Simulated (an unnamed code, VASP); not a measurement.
## NaTl: VASP beside the unnamed code

```
Na Tl
1.0
     0.03735    3.75398    3.75398
     3.75398    0.03735    3.75398
     3.75398    3.75398    0.03735
Na Tl
2 2
Direct
  0.50000 0.50000 0.50000
  0.75000 0.75000 0.75000
  0.00000 0.00000 0.00000
  0.25000 0.25000 0.25000
```

Change from the starting cell: equal xy, yz and zx shear strains of +1 %, crystal datasets.

Alike in both runs: task electric field gradients; functional PBEsol; k mesh 10 × 10 × 10; occupations fermi-dirac, width 0.05 eV; no spin polarisation.

```csv
,VASP,unnamed code
version,VASP 6.6.1,unnamed code
potentials or method,"VASP PAW PBE potentials, release 64 (Na_pv, Tl_d), cutoff 520 eV","all-electron PAW with datasets made for the crystal, scalar-relativistic"
```

The unnamed code gave:

* pressure (GPa): 0.1
* traceless stress, the component that is largest in VASP (GPa): -0.18
* size of Vzz on the site where it differs most (V/Å²): 15.9

Task: Which values does VASP return?

Result: Pressure (GPa): 0.1; traceless stress, the component that is largest in VASP (GPa): -0.18; size of Vzz on the site where it differs most (V/Å²): 16.7.

VASP's potentials were made for PBE, not for PBEsol. The unnamed code ran all-electron here, and VASP with PAW potentials.

Neither program's run includes spin-orbit coupling.

Run times:

|  | VASP | unnamed code |
| --- | --- | --- |
| wall time | not given | 20 s |
| run on | 1 core | 1 thread |
| processor | Intel Xeon Platinum 8488C (Sapphire Rapids) | Intel Xeon 6975P-C (Granite Rapids) |
| launch command | `mpirun -np 1 vasp_std > vasp.out` | `dft run input.yaml --threads 1 --pin off --max-ram 4096MiB --backend cpu --events-out ev --progress --plain --runs-dir out` |

Each run was timed once on a shared host, so it is rough. A run may also have computed things that aren't shown. The unnamed code was a development build.
